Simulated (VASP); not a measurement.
B2AsN, 4 atoms in the cell. Symmetry: R3m, No. 160, trigonal system. The conventional cell has a = 3.020 Å, b = 3.020 Å, c = 14.854 Å, α = 90.00°, β = 90.00°, γ = 120.00°. N (site symmetry 3m) has 4 B at 1.57 to 1.81 Å within 2.1 Å. Within 2.6 Å of As (site symmetry 3m) lie 4 B at 1.94 to 2.05 Å. Within 2.4 Å of B (site symmetry 3m) lie 3 N at 1.81 Å and 1 As at 2.05 Å. Within 2.1 Å of B (site symmetry 3m) lie 1 N at 1.57 Å and 3 As at 1.94 Å. 

```yaml
Program: VASP 6.6.1
Task: single point
Functional: r2SCAN
Potentials_or_basis: VASP PAW PBE potentials, release 64 (N, As, B)
Cutoff: 660 eV
k_mesh: 6 × 6 × 6
Occupations: gaussian, width 0.05 eV
Spin: no spin polarisation
Dipole_correction: no
Further_INCAR_settings: ALGO = Normal; EDIFF = 1e-06; NBANDS = 16
```

Potentials or basis: VASP PAW PBE potentials, release 64 (N, As, B).

Command:

```sh
$ cat potpaw_PBE.64/N/POTCAR potpaw_PBE.64/As/POTCAR potpaw_PBE.64/B/POTCAR > POTCAR
$ cp INCAR.step1 INCAR
$ mpirun -np 1 vasp_std > vasp.out
$ cp INCAR.step2 INCAR
$ mpirun -np 1 vasp_std > vasp.out
```

Hardware: 1 thread of Intel Xeon 8481C, on a shared host.

Problem. How long does it take, and how much memory?

Solution. Wall time 6.1 min on 1 thread of Intel Xeon 8481C, with other jobs on the host, peak memory 0.37 GiB. Counts: k points 32.
